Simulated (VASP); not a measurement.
Write the native input for VASP 6.6.1 that does the following.

| Quantity | Value |
| --- | --- |
| Task | single point |
| Functional | PBEsol |
| Potentials or basis | VASP PAW PBE potentials, release 64 (Al, Co) |
| Cutoff | 520 eV |
| k mesh | 24 × 24 × 24 |
| Occupations | gaussian, width 0.15 eV |
| Spin | no spin polarisation |
| Dipole correction | no |
| Further INCAR settings | ALGO = Fast; EDIFF = 1e-06; NBANDS = 13 |

The structure of AlCo lies in POSCAR:

```
AlCo
1.0
    3.2584369815      0.0000000000      0.0000000000
    0.0000000000      3.2584369815      0.0000000000
    0.0000000000      0.0000000000      2.1179840380
Al Co
1 1
Direct
    0.0000000000      0.0000000000      0.0000000000
    0.5000000000      0.5000000000      0.5000000000
```

This cell differs from its parent crystal: ratio of the length along z to the lengths across it x 0.65, volume and fractional coordinates fixed.

The input as run:

INCAR

```
SYSTEM = AlCo
  PREC = Accurate
  ENCUT = 520
  EDIFF = 1E-6
  ISMEAR = 0
  SIGMA = 0.15
  LREAL = .False.
  LASPH = .True.
  NELM = 80
  ALGO = Fast
  ISIF = 2
  LWAVE = .False.
  LCHARG = .False.
  GGA = PS
  NBANDS = 13
```

KPOINTS

```
Automatic mesh
0
Gamma
  24 24 24
  0 0 0
```

Potentials or basis: VASP PAW PBE potentials, release 64 (Al, Co).

Launch:

```sh
$ cat potpaw_PBE.64/Al/POTCAR potpaw_PBE.64/Co/POTCAR > POTCAR
$ mpirun -np 1 vasp_std > vasp.out
```

Results of the run:

```json
{"Pressure": "33.6 GPa", "Band gap on the k mesh": "zero (bands 6 and 7 overlap by 3.41 eV)"}
```

Caveat: the stress differs along the axes, from -10 to 121 GPa; the PAW data sets were made with another functional, which shifts forces and pressure a little; the run has no spin polarisation.

Run time: 2 min on 1 thread of AMD EPYC 9R45 96-Core Processor (Zen 5) (shared host), peak memory 0.42 GiB.
